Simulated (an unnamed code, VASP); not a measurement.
**Two plane-wave programs on Cs**

File INCAR:

```
SYSTEM = Cs
PREC     = Accurate       ! precision mode
ENCUT    = 520            ! plane-wave cutoff, eV
EDIFF    = 1E-8           ! SCF threshold, eV
ISMEAR   = -1             ! smearing method
SIGMA    = 0.05           ! smearing width, eV
LREAL    = .FALSE.        ! projectors in reciprocal space
LASPH    = .TRUE.         ! aspherical terms in the spheres
NELM     = 60             ! most SCF steps
ALGO     = Normal         ! electronic algorithm
ISIF     = 2              ! what is computed and relaxed
LWAVE    = .FALSE.        ! write WAVECAR
LCHARG   = .FALSE.        ! write CHGCAR
GGA      = PE             ! functional
LEFG     = .TRUE.       
NBANDS   = 16             ! bands
```

KPOINTS

```
Automatic mesh
0
G
  11 11 11
  0 0 0
```

File POSCAR:

```
Cs
1.0
    0.0000000000      5.8091838759      5.8091838759
    5.8091838759      0.0000000000      5.8091838759
    5.8091838759      5.8091838759      0.0000000000
Cs
2
Direct
    0.0000000000      0.0000000000      0.0000000000
    0.2500000000      0.2500000000      0.2500000000
```

Input for the unnamed code:

```yaml
crystal:
  lattice:
    - [0.0, 5.8091838759, 5.8091838759]
    - [5.8091838759, 0.0, 5.8091838759]
    - [5.8091838759, 5.8091838759, 0.0]
  atoms:
    - { symbol: Cs, position: [0.0, 0.0, 0.0] }
    - { symbol: Cs, position: [0.25, 0.25, 0.25] }
kpoints:
  mp_grid: { grid: [11, 11, 11] }
scf:
  occupations: { method: fermi_dirac, width: 0.05 }
hamiltonian:
  xc: pbe
  pseudopotentials: { kind: paw }
output:
  forces: true
  stress: true
  eigenvalues: true
  efg: { contact_densities: true }
```

Change from the starting cell: volume scaled by 1.04, PAW files.

Alike in both runs: task electric field gradients; functional PBE; k mesh 11 × 11 × 11; occupations fermi-dirac, width 0.05 eV; no spin polarisation.

|  | VASP | unnamed code |
| --- | --- | --- |
| version | VASP 6.6.1 | unnamed code |
| potentials or method | VASP PAW PBE potentials, release 64 (Cs_sv) | PAW with the unnamed code's default frozen-core files, scalar-relativistic |
| plane-wave cutoff (eV) | 520 | 420 |
| valence electrons in the cell | 18 | 18 |

```csv
,VASP,unnamed code,unnamed code less VASP
pressure (GPa),0.0,0.0,0.00
```

The functional is the same, so the differences come from potentials, cutoffs and numerics.

Neither program's run includes spin-orbit coupling.

Time and hardware:

- unnamed code: 18 s of wall time on 1 thread of an Intel Xeon Platinum 8259CL (Skylake/Cascade Lake), started by `dft run input.yaml --threads 1 --pin off --max-ram 2048MiB --backend cpu --events-out ev --progress --plain --runs-dir out`.

Each time is that of a single run on a shared host, so it is rough. A run may also have computed things that aren't shown. The unnamed code was a development build.
